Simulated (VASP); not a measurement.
# KTaO3 (P4/mmm) in VASP: settings compared, part 2 of 2

VASP 6.6.1. The steps go on from the part before.

### Step 3. Single point, HSE06 (uniaxial z strain +4.0%)

POSCAR

```
KTaO3
1.0
    3.9901311030      0.0000000000      0.0000000000
    0.0000000000      3.9901311030      0.0000000000
    0.0000000000      0.0000000000      4.1497363471
K Ta O
1 1 3
Direct
    0.0000000000      0.0000000000      0.0000000000
    0.5000000000      0.5000000000      0.5000000000
    0.5000000000      0.5000000000      0.0000000000
    0.5000000000      0.0000000000      0.5000000000
    0.0000000000      0.5000000000      0.5000000000
```

INCAR.step1

```
ALGO = Normal
EDIFF = 1E-5
ENCUT = 520
GGA = PE
GGA_COMPAT = F
ISIF = 2
ISMEAR = 0
LASPH = T
LCHARG = F
LREAL = F
LWAVE = T
NBANDS = 28
NELM = 120
PREC = Accurate
SIGMA = 0.01
```

INCAR.step2

```
ALGO = Normal
EDIFF = 1E-6
ENCUT = 520
GGA = PE
GGA_COMPAT = F
HFSCREEN = 0.2079
ISIF = 2
ISMEAR = 0
ISTART = 1
LASPH = T
LCHARG = F
LHFCALC = T
LREAL = F
LWAVE = F
NBANDS = 28
NELM = 120
PREC = Accurate
PRECFOCK = Normal
SIGMA = 0.01
```

KPOINTS

```
k-points
0
Gamma
  4 4 4
```

Potentials or basis: VASP PAW PBE potentials, release 64 (K_sv, Ta_sv_GW, O).

The run is started by

```
$ cat potpaw_PBE.64/K_sv/POTCAR potpaw_PBE.64/Ta_sv_GW/POTCAR potpaw_PBE.64/O/POTCAR > POTCAR
$ cp INCAR.step1 INCAR
$ mpirun -np 1 vasp_std > vasp.out
$ cp INCAR.step2 INCAR
$ mpirun -np 1 vasp_std > vasp.out
```

OUTCAR:

```text
EDIFF = 1E-6
   ENCUT = 520
   GGA = PE
   HFSCREEN = 0.2079
   ISIF = 2
   ISMEAR = 0
   ISTART = 1
   LASPH = T
   LHFCALC = T
   LREAL = F
   NELM = 120
   PREC = Accurate
   PRECFOCK = Normal

 ion  position               nearest neighbor table
   1  0.000  0.000  0.000-   3 2.82   3 2.82   3 2.82   3 2.82   5 2.88   4 2.88   5 2.88   5 2.88
                             5 2.88   4 2.88   4 2.88   4 2.88   2 3.50   2 3.50   2 3.50   2 3.50
   2  0.500  0.500  0.500-   4 2.00   5 2.00   4 2.00   5 2.00   3 2.07   3 2.07   1 3.50   1 3.50
                             1 3.50   1 3.50   1 3.50   1 3.50   1 3.50   1 3.50
   3  0.500  0.500  0.000-   2 2.07   2 2.07   1 2.82   1 2.82   1 2.82   1 2.82
   4  0.500  0.000  0.500-   2 2.00   2 2.00   1 2.88   1 2.88   1 2.88   1 2.88
   5  0.000  0.500  0.500-   2 2.00   2 2.00   1 2.88   1 2.88   1 2.88   1 2.88

  LATTYP: Found a simple tetragonal cell.
 ALAT       =     3.9901311030
 C/A-ratio  =     1.0400000000

  Lattice vectors:

 A1 = (   3.9901311030,   0.0000000000,   0.0000000000)
 A2 = (   0.0000000000,   3.9901311030,   0.0000000000)
 A3 = (   0.0000000000,   0.0000000000,   4.1497363471)

Analysis of symmetry for initial positions (statically):
=====================================================================
 Subroutine PRICEL returns:
 Original cell was already a primitive cell.

 Routine SETGRP: Setting up the symmetry group for a
 simple tetragonal supercell.

 Subroutine GETGRP returns: Found 16 space group operations
 (whereof 16 operations were pure point group operations)
 out of a pool of 16 trial point group operations.

The static configuration has the point symmetry D_4h.

Analysis of symmetry for dynamics (positions and initial velocities):
=====================================================================
 Subroutine PRICEL returns:
 Original cell was already a primitive cell.

 Routine SETGRP: Setting up the symmetry group for a
 simple tetragonal supercell.

 Subroutine GETGRP returns: Found 16 space group operations
 (whereof 16 operations were pure point group operations)
 out of a pool of 16 trial point group operations.

The dynamic configuration has the point symmetry D_4h.

 Subroutine INISYM returns: Found 16 space group operations
 (whereof 16 operations are pure point group operations),
 and found     1 'primitive' translations

----------------------------------------------------------------------------------------

                                     Primitive cell

  volume of cell :      66.0686

  direct lattice vectors                    reciprocal lattice vectors
     3.990131103  0.000000000  0.000000000     0.250618332  0.000000000  0.000000000
     0.000000000  3.990131103  0.000000000     0.000000000  0.250618332  0.000000000
     0.000000000  0.000000000  4.149736347     0.000000000  0.000000000  0.240979165

  length of vectors
     3.990131103  3.990131103  4.149736347     0.250618332  0.250618332  0.240979165

  position of ions in fractional coordinates (direct lattice)
     0.000000000  0.000000000  0.000000000
     0.500000000  0.500000000  0.500000000
     0.500000000  0.500000000  0.000000000
     0.500000000  0.000000000  0.500000000
     0.000000000  0.500000000  0.500000000
[... 55 lines left out ...]
   k-points           NKPTS =     18   k-points in BZ     NKDIM =     64   number of bands    NBANDS=     28
   number of dos      NEDOS =    301   number of ions     NIONS =      5
   total plane-waves  NPLWV =  28800
   dimension x,y,z NGX =    30 NGY =   30 NGZ =   32
   dimension x,y,z NGXF=    60 NGYF=   60 NGZF=   64
   ions per type =               1   1   3
   NGX,Y,Z   is equivalent  to a cutoff of  12.50, 12.50, 12.82 a.u.
   NGXF,Y,Z  is equivalent  to a cutoff of  25.00, 25.00, 25.64 a.u.
 SYSTEM =  unknown system
   PREC   = accura    normal or accurate (medium, high low for compatibility)
   ISTART =      1    job   : 0-new  1-cont  2-samecut
   ICHARG =      0    charge: 1-file 2-atom 10-const
   ISPIN  =      1    spin polarized calculation?
   LNONCOLLINEAR =      F non collinear calculations
   LSORBIT =      F    spin-orbit coupling
   LASPH  =      T    aspherical Exc in radial PAW
   ENCUT  =  520.0 eV  38.22 Ry    6.18 a.u.   7.42  7.42  7.72*2*pi/ulx,y,z
   NELM   =    120;   NELMIN=  2; NELMDL=  0     # of ELM steps
   EDIFF  = 0.1E-05   stopping-criterion for ELM
   LREAL  =      F    real-space projection
   EDIFFG = 0.1E-04   stopping-criterion for IOM
   NSW    =      0    number of steps for IOM
   IBRION =     -1    ionic relax: 0-MD 1-quasi-New 2-CG
   NFREE  =      0    steps in history (QN), initial steepest desc. (CG)
   ISIF   =      2    stress and relaxation
   ISYM   =      3    0-nonsym 1-usesym 2-fastsym
   POTIM  = 0.5000    time-step for ionic-motion
   TEBEG  =    0.0;   TEEND  =   0.0 temperature during run
   PSTRESS=    0.0 pullay stress
   NELECT =      40.0000    total number of electrons
   NUPDOWN=      -1.0000    fix difference up-down
   EMIN   =  10.00;   EMAX   =-10.00  energy-range for DOS
   EFERMI =   0.00;   METHOD = LEGACY
   ISMEAR =     0;   SIGMA  =   0.01  broadening in eV -4-tet -1-fermi 0-gaus
   EFERMI_NEDOS =   21; number of points for ismear=-14 and -15
   IALGO  =     38    algorithm
   IMIX   =      1    mixing-type and parameters
     AMIX     =   0.40;   BMIX     =  1.00
     AMIX_MAG =   1.60;   BMIX_MAG =  1.00
  volume/ion in A,a.u.               =      13.21        89.17
  Fermi-wavevector in a.u.,A,eV,Ry     =   1.384937  2.617151 26.096645  1.918049
  Thomas-Fermi vector in A             =   2.509394
   LORBIT       =      0    0 simple, 1 ext, 2 COOP (PROOUT), +10 PAW based schemes
   GGA     = PE    functional components
   LHFCALC =     T    Hartree Fock is set to
   PRECFOCK=normal    Normal, Fast or Accurate (Low or Medium for compatibility)
   ENCUT4O =  -1.0   cutoff for four orbital integrals eV
   NKREDX  =     1    reduce k-point grid by
   NKREDY  =     1    reduce k-point grid by
   NKREDZ  =     1    reduce k-point grid by
   AEXX    =    0.2500 exact exchange contribution
   HFSCREEN=    0.2079 screening length (either q_TF or 0.3 A-1)
   HFSCREENC=   0.2079 screening length for correlation (either q_TF or 0.3 A-1)
   ENCUTFOCK=  -1.0 apply spherical cutoff to Coloumb kernel
   IVDW    =     0    specifies the selected vdW correction
   LEPSILON=     F    determine dielectric tensor
   LRPA    =     F    only Hartree local field effects (RPA)
 non-spin polarized calculation
 Gauss-broadening in eV      SIGMA  =   0.01
  energy-cutoff  :      520.00
  volume of cell :       66.07
 maximum number of plane-waves:      1803
 NGX is ok and might be reduce to    30

 number of electron      39.9999988 magnetization

 Free energy of the ion-electron system (eV)
  ---------------------------------------------------
  ext. energy  EPLUGINS =         0.00000000
  ---------------------------------------------------
  free energy    TOTEN  =       -51.60416989 eV

  energy without entropy =      -51.60416989  energy(sigma->0) =      -51.60416989

 E-fermi :   1.9517     XC(G=0):  -8.8506

 val. band max:        1.8251340398   @ k =   0.5000   0.5000   0.5000
 cond. band min:       5.1844852724   @ k =   0.0000   0.0000   0.0000
 fundamental gap:      3.3593512326
 Fermi energy:         1.9516737498

 k-point     1 :       0.0000    0.0000    0.0000
  band No.  band energies     occupation
      1     -69.5456      2.00000
      2     -34.4408      2.00000
      3     -34.4408      2.00000
      4     -34.3762      2.00000
      5     -27.4748      2.00000
      6     -17.3518      2.00000
[... 547 lines left out ...]
     27      14.0113      0.00000
     28      15.1822      0.00000

------------------------ aborting loop because EDIFF is reached ----------------------------------------

  FORCE on cell =-STRESS in cart. coord.  units (eV):
  Direction    XX          YY          ZZ          XY          YZ          ZX
  --------------------------------------------------------------------------------------
  -------------------------------------------------------------------------------------
  Total       -1.7925046     -1.7925046     -6.6383541      0.0000000      0.0000000      0.0000000
  in kB      -43.4686385    -43.4686385   -160.9815711      0.0000000      0.0000000      0.0000000
  external PRESSURE =     -82.6396160 kB  Pullay stress =       0.0000000 kB

 VOLUME and BASIS-vectors are now :
 -----------------------------------------------------------------------------
  energy-cutoff  :      520.00
  volume of cell :       66.07
      direct lattice vectors                 reciprocal lattice vectors
     3.990131103  0.000000000  0.000000000     0.250618332  0.000000000  0.000000000
     0.000000000  3.990131103  0.000000000     0.000000000  0.250618332  0.000000000
     0.000000000  0.000000000  4.149736347     0.000000000  0.000000000  0.240979165

 POSITION                                       TOTAL-FORCE (eV/Angst)
 -----------------------------------------------------------------------------------
      0.00000      0.00000      0.00000         0.000000      0.000000      0.000000
      1.99507      1.99507      2.07487         0.000000      0.000000      0.000000
      1.99507      1.99507      0.00000         0.000000      0.000000      0.000000
      1.99507      0.00000      2.07487         0.000000      0.000000      0.000000
      0.00000      1.99507      2.07487         0.000000      0.000000      0.000000
 -----------------------------------------------------------------------------------
    total drift:                               -0.000000      0.000000      0.000001

  FREE ENERGIE OF THE ION-ELECTRON SYSTEM (eV)
  ---------------------------------------------------
  free  energy   TOTEN  =       -51.6041698947 eV

  energy  without entropy=      -51.6041698947  energy(sigma->0) =      -51.60416989
```

It took 50 min on 1 thread of Intel Xeon 6975P-C (Granite Rapids), shared host; peak memory 0.33 GiB.

Results:

- Free energy: -51.6042 eV
- Pressure: -8.3 GPa
- Band gap on the k mesh: 3.36 eV (least direct gap 4.01 eV)

Levels at points of the mesh, in eV from the valence-band top:
```
           k point  band 16  band 17  band 18  band 19  band 20  band 21  band 22  band 23  band 24  band 25
(0.00, 0.00, 0.00)    -1.07    -1.07    -0.68    -0.65    -0.65     3.36     3.36     3.40     7.20     8.03
(0.50, 0.00, 0.00)    -2.42    -2.22    -1.46    -0.91    -0.83     3.52     6.40     6.43     7.48     9.57
(0.50, 0.50, 0.00)    -3.11    -1.80    -1.24    -1.24    -0.12     6.47     6.47     7.90     8.05    12.06
(0.00, 0.00, 0.50)    -2.18    -2.18    -1.61    -1.01    -1.01     3.51     5.91     5.91     8.06     9.75
(0.50, 0.00, 0.50)    -2.46    -1.96    -1.70    -1.65    -0.05     5.95     6.43     7.57     8.99    11.68
(0.50, 0.50, 0.50)    -3.97    -3.97    -0.10     0.00     0.00     7.69     7.69     8.01    10.45    10.45
```

Caveat: the cell differs from its parent crystal (uniaxial z strain +4.0%); the stress differs along the axes, from -16 to -4 GPa; the PAW data sets were made with another functional, which shifts forces and pressure a little; spin-orbit coupling is left out, which moves the levels of the heavy elements. A k mesh can miss the band edges.

### Step 4. Single point, HSE06 (uniaxial z strain +1.0%)

POSCAR, as its differences from that of step 3:

```diff
@@ -4,3 +4,3 @@
     0.0000000000      3.9901311030      0.0000000000
-    0.0000000000      0.0000000000      4.1497363471
+    0.0000000000      0.0000000000      4.0300324140
 K Ta O
```

INCAR.step1

```
SYSTEM = KTaO3
ALGO = Normal
EDIFF = 1E-5
ENCUT = 520
GGA = PE
ISIF = 2
ISMEAR = 0
KPAR = 4
LASPH = .TRUE.
LREAL = .FALSE.
LWAVE = .TRUE.
NBANDS = 27
NELM = 80
PREC = Accurate
SIGMA = 0.01
```

INCAR.step2

```
SYSTEM = KTaO3
ALGO = Normal
EDIFF = 1E-6
ENCUT = 520
GGA = PE
HFSCREEN = 0.2079
ISIF = 2
ISMEAR = 0
ISTART = 1
KPAR = 4
LASPH = .TRUE.
LCHARG = .TRUE.
LHFCALC = .TRUE.
LREAL = .FALSE.
LVHAR = .TRUE.
LWAVE = .FALSE.
NBANDS = 27
NELM = 80
PREC = Accurate
PRECFOCK = Fast
SIGMA = 0.01
```

KPOINTS

```
k-points
0
G
  4 4 4
  0 0 0
```

Potentials or basis: VASP PAW PBE potentials, release 64 (K_sv, Ta_pv, O).

The run is started by

```
$ cat potpaw_PBE.64/K_sv/POTCAR potpaw_PBE.64/Ta_pv/POTCAR potpaw_PBE.64/O/POTCAR > POTCAR
$ cp INCAR.step1 INCAR
$ mpirun -np 4 vasp_std > vasp.out
$ cp INCAR.step2 INCAR
$ mpirun -np 4 vasp_std > vasp.out
```

Wall time 9.9 min (4 MPI ranks of Oxide Virtual Turin-like, shared host); peak memory 0.27 GiB.

It converged, with:

| Property | Result |
| --- | --- |
| Free energy | -49.3540 eV |
| Pressure | -2.3 GPa |
| Band gap on the k mesh | 3.44 eV (least direct gap 4.10 eV) |

Stress tensor (GPa, compression positive):
```
-1.10  0.00  0.00
 0.00 -1.10  0.00
 0.00  0.00 -4.68
```

Levels at points of the mesh, in eV from the valence-band top:
```csv
k point,band 16,band 17,band 18,band 19,band 20,band 21,band 22,band 23
"(0.00, 0.00, 0.00)",-1.11,-0.66,-0.66,-0.66,3.44,3.44,3.45,7.95
"(0.50, 0.00, 0.00)",-2.26,-1.57,-0.91,-0.89,3.60,6.50,6.50,8.06
"(0.50, 0.50, 0.00)",-1.84,-1.46,-1.46,-0.06,6.54,6.54,7.99,8.91
"(0.00, 0.00, 0.50)",-2.30,-1.60,-0.92,-0.92,3.60,6.36,6.36,8.19
"(0.50, 0.00, 0.50)",-1.87,-1.58,-1.57,-0.04,6.41,6.54,7.89,9.16
"(0.50, 0.50, 0.50)",-4.14,-0.02,0.00,0.00,8.03,8.03,8.12,10.67
```

Caveat: the cell differs from its parent crystal (uniaxial z strain +1.0%); the PAW data sets were made with another functional, which shifts forces and pressure a little; spin-orbit coupling is left out, which moves the levels of the heavy elements.

### Step 5. Overview

```csv
level,potentials or basis,cell,k mesh,cutoff (eV),grid for exact exchange (PRECFOCK),share of exact exchange,screening parameter,gap on the mesh (eV),pressure (GPa)
r2SCAN,"VASP PAW PBE potentials, release 64 (K_sv, Ta_sv_GW, O)","a = 3.990, b = 3.990, c = 4.150 Å, 5 atoms",6 × 6 × 6,770,-,-,-,2.46,-6.9
HSE06,"VASP PAW PBE potentials, release 64 (K_sv, Ta_sv_GW, O)","a = 3.990, b = 3.990, c = 4.150 Å, 5 atoms",4 × 4 × 4,520,Normal,0.25,0.2079 1/Å,3.36,-8.3
HSE06,"VASP PAW PBE potentials, release 64 (K_sv, Ta_pv, O)","a = 3.990, b = 3.990, c = 4.030 Å, 5 atoms",4 × 4 × 4,520,Fast,0.25,0.2079 1/Å,3.44,-2.3
```

Alike in all rows: task single point; no spin polarisation; smearing gaussian 0.01 eV.

Caveats: the PAW data sets were made with another functional, which shifts forces and pressure a little; spin-orbit coupling is left out, which moves the levels of the heavy elements; the stress differs along the axes, from -15 to -3 GPa (at least some runs); the stress differs along the axes, from -16 to -4 GPa (at least some runs).

Absolute energies hang on the potentials; compare differences alone.
